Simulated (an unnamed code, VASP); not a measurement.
## One calculation of SiS2, two programs

INCAR

```
SYSTEM = SiS2
  PREC = Accurate
  ENCUT = 500
  EDIFF = 1E-6
  ISMEAR = -1
  SIGMA = 0.02
  LREAL = .False.
  LASPH = .True.
  NELM = 120
  ALGO = Normal
  ISIF = 2
  LWAVE = .False.
  LCHARG = .True.
  GGA = PE
  LELF = .True.
  LVHAR = .True.
  NBANDS = 15
  GGA_COMPAT = .False.
```

KPOINTS

```
Automatic mesh
0
Gamma
  6 6 6
  0 0 0
```

Contents of POSCAR:

```
SiS2
1.0
    0.0000000000      2.9469662673      2.9469662673
    2.9469662673      0.0000000000      2.9469662673
    2.9469662673      2.9469662673      0.0000000000
Si S
1 2
Direct
    0.0000000000      0.0000000000      0.0000000000
    0.2500000000      0.2500000000      0.2500000000
    0.7500000000      0.7500000000      0.7500000000
```

Input for the unnamed code:

```yaml
crystal:
  lattice:
    - [0.0, 2.9469662673, 2.9469662673]
    - [2.9469662673, 0.0, 2.9469662673]
    - [2.9469662673, 2.9469662673, 0.0]
  atoms:
    - { symbol: Si, position: [0.0, 0.0, 0.0] }
    - { symbol: S, position: [0.25, 0.25, 0.25] }
    - { symbol: S, position: [0.75, 0.75, 0.75] }
kpoints:
  mp_grid: { grid: [6, 6, 6] }
hamiltonian:
  xc: pbe
scf:
  occupations: { method: fermi_dirac, width: 0.02 }
  n_extra_bands: 4
  mixing: { ndim: 1 }
  max_iter: 57
output:
  forces: true
  stress: true
  eigenvalues: true
```

Alike in both runs: task single point; functional PBE; k mesh 6 × 6 × 6; occupations fermi-dirac, width 0.02 eV; no spin polarisation.

```csv
,VASP,unnamed code
version,VASP 6.6.1,unnamed code
potentials or method,"VASP PAW PBE potentials, release 64 (Si, S)",plane waves
plane-wave cutoff (eV),500,420
valence electrons in the cell,16,16
```

The unnamed code gave:

* pressure (GPa): 0.6

Estimate VASP's values.

pressure (GPa): 0.5.

Cost of the runs:

- unnamed code: 1.4 s of wall time on 4 threads of an Arm Neoverse N1, started by `dft run input.yaml --threads 4 --pin off --max-ram 3686MiB --backend cpu --events-out ev --progress --plain --runs-dir out`.

Each time is that of a single run on a shared host, so it is rough. A run may also have computed things that aren't shown. The unnamed code was a development build.
